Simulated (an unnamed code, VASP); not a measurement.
# One calculation of SbAs, two programs

```
As Sb
1.0
     4.91292    0.00000    0.00000
     0.00000    3.94480    0.00000
     0.00000    0.00000   28.62406
As Sb
2 2
Direct
  0.04847 0.00000 0.37375
  0.95153 0.00000 0.29003
  0.41596 0.50000 0.37996
  0.58404 0.50000 0.28382
```

Alike in both runs: task single point; functional r2SCAN; k mesh 6 × 6 × 1; no spin polarisation.

|  | VASP | unnamed code |
| --- | --- | --- |
| version | VASP 6.6.1 | unnamed code |
| potentials or method | VASP PAW PBE potentials, release 64 (As, Sb) | plane waves, PAW |
| plane-wave cutoff (eV) | 440 | 500 |
| occupations | gaussian, width 0.01 eV | fixed |
| valence electrons in the cell | 20 | 60 |

VASP gave:

* gap on the k mesh at the Fermi level (eV): 0.87
* rms of the force components (eV/Å): 0.031

Task: Which values does the unnamed code return?

Result: gap on the k mesh at the Fermi level (eV): 0.89; rms of the force components (eV/Å): 0.001.

VASP's potentials were made for PBE, not for r2SCAN. VASP's potentials hold 20 valence electrons a cell and the unnamed code's 60, so a difference there can come from the potentials and not from the codes.

Neither program's run includes spin-orbit coupling.

Run times:

- unnamed code: 30 s of wall time on 2 threads of an Arm Neoverse V2, started by `dft run input.yaml --threads 2 --pin off --max-ram 2764MiB --backend cpu --events-out ev --progress --plain --runs-dir out`.

Each run was timed once on a shared host, so it is rough. A time includes anything else that the run computed. The unnamed code was a development build.
